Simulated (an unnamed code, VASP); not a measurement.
Two plane-wave programs on ZnB6

Contents of INCAR:

```
ALGO     = Normal         # electronic algorithm
EDIFF    = 1E-6           # SCF threshold, eV
ENCUT    = 500            # plane-wave cutoff, eV
GGA      = PE             # functional
GGA_COMPAT= False        
ISIF     = 2              # what is computed and relaxed
ISMEAR   = 0              # smearing method
LASPH    = True           # aspherical terms in the spheres
LCHARG   = False          # write CHGCAR
LREAL    = False          # projectors in reciprocal space
LWAVE    = False          # write WAVECAR
NBANDS   = 24             # bands
NELM     = 120            # most SCF steps
PREC     = Accurate       # precision mode
SIGMA    = 0.1            # smearing width, eV
```

The input KPOINTS:

```
k-points
0
Gamma
  4 4 4
```

POSCAR

```
ZnB6
1.0
    4.1966150513      0.0000000000      0.0000000000
    0.0000000000      4.1966150513      0.0000000000
    0.0000000000      0.0000000000      4.2210818905
Zn B
1 6
Direct
    0.5000000000      0.5000000000      0.6444617886
    0.7056786013      0.0000000000      0.5578103913
    0.2943213987      0.0000000000      0.5578103913
    0.0000000000      0.7056786013      0.5578103913
    0.0000000000      0.2943213987      0.5578103913
    0.0000000000      0.0000000000      0.8650257505
    0.0000000000      0.0000000000      0.2592261390
```

Input for the unnamed code:

```yaml
crystal:
  lattice:
    - [4.1966150513, 0.0, 0.0]
    - [0.0, 4.1966150513, 0.0]
    - [0.0, 0.0, 4.2210818905]
  atoms:
    - { symbol: Zn, position: [0.5, 0.5, 0.6444617886] }
    - { symbol: B, position: [0.7056786013, 0.0, 0.5578103913] }
    - { symbol: B, position: [0.2943213987, 0.0, 0.5578103913] }
    - { symbol: B, position: [0.0, 0.7056786013, 0.5578103913] }
    - { symbol: B, position: [0.0, 0.2943213987, 0.5578103913] }
    - { symbol: B, position: [0.0, 0.0, 0.8650257505] }
    - { symbol: B, position: [0.0, 0.0, 0.259226139] }
basis:
  ecutwfc: 420
kpoints:
  mp_grid: { grid: [4, 4, 4] }
hamiltonian:
  xc: pbe
scf:
  occupations: { method: gaussian, width: 0.1 }
  lower_state_search: "off"
output:
  forces: true
  stress: true
  eigenvalues: true
```

Change from the starting cell: the structure that the rattled cell fell into.

Alike in both runs: task single point; functional PBE; k mesh 4 × 4 × 4; occupations gaussian, width 0.1 eV; no spin polarisation.

```csv
,VASP,unnamed code
version,VASP 6.6.1,unnamed code
potentials or method,"VASP PAW PBE potentials, release 64 (Zn, B)","scalar-relativistic, plane waves, PAW"
plane-wave cutoff (eV),500,420
valence electrons in the cell,30,30
```

VASP gave:

```
gap on the k mesh at the Fermi level (eV)                     : none
pressure (GPa)                                                : 0.6
traceless stress, the component that is largest in VASP (GPa) : -1.22
rms of the force components (eV/Å)                            : 0.037
```

Which values does the unnamed code return?

gap on the k mesh at the Fermi level (eV): none; pressure (GPa): 0.5; traceless stress, the component that is largest in VASP (GPa): -1.07; rms of the force components (eV/Å): 0.030.

Atom by atom the forces differ by 0.007 eV/Å (rms over components). A gap of «none» marks a metal or a gap that the smearing closes.

The k mesh is coarse, so the values compare programs but aren't converged.

Time and hardware:

|  | unnamed code | VASP |
| --- | --- | --- |
| wall time | 1.5 s | not given |
| run on | 1 thread | 1 core |
| processor | Intel Xeon 6975P-C (Granite Rapids) | Intel Xeon Platinum 8488C (Sapphire Rapids) |
| launch command | `dft run input.yaml --threads 1 --pin off --max-ram 2048MiB --backend cpu --events-out ev --progress --plain --runs-dir out` | `mpirun -np 1 vasp_std > vasp.out` |

Each run was timed once on a host shared with other jobs, which can slow it. A run may also have computed things that aren't shown. The unnamed code was a development build. These times show the scale of the cost.
